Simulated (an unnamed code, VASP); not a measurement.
## One calculation of GaN, two programs

```
CELL_PARAMETERS angstrom
3.21843 0.00000 0.00000
-1.60921 2.78724 0.00000
0.00000 0.00000 5.24303
ATOMIC_POSITIONS crystal
Ga 0.33333 0.66667 0.02774
Ga 0.66667 0.33333 0.47052
N 0.33333 0.66667 0.37844
N 0.66667 0.33333 0.87330
```

Change from the starting cell: mode 6 (319.1 1/cm) frozen in, largest displacement +0.150 Å.

Alike in both runs: task single point; functional PBE; k mesh 12 × 12 × 6; occupations gaussian, width 0.05 eV; no spin polarisation.

|  | VASP | unnamed code |
| --- | --- | --- |
| version | VASP 6.6.1 | unnamed code |
| potentials or method | VASP PAW PBE potentials, release 64 (Ga_d, N), cutoff 520 eV | scalar-relativistic, plane waves, PAW |
| valence electrons in the cell | 36 | 36 |

```tsv
	VASP	unnamed code	unnamed code less VASP
gap on the k mesh at the Fermi level (eV)	0.88	0.89	+0.008
least direct gap on the mesh (eV)	0.88	0.89	+0.008
pressure (GPa)	2.9	2.9	-0.05
traceless stress, the component that is largest in VASP (GPa)	1.62	1.68	+0.066
rms of the force components (eV/Å)	1.665	1.668	+0.0030
```

Atom by atom the forces differ by 0.010 eV/Å (rms over components). The functional is the same, so the differences come from potentials, cutoffs and numerics.

Run times:

- unnamed code: 1.6 s of wall time on 2 threads of an AMD EPYC 9R45 (Zen 5), started by `dft run input.yaml --threads 2 --pin off --max-ram 5120MiB --backend cpu --events-out ev --progress --plain --runs-dir out`.

Each time is that of a single run on a shared host, so it is rough. A run may also have computed things that aren't shown. The unnamed code was a development build.
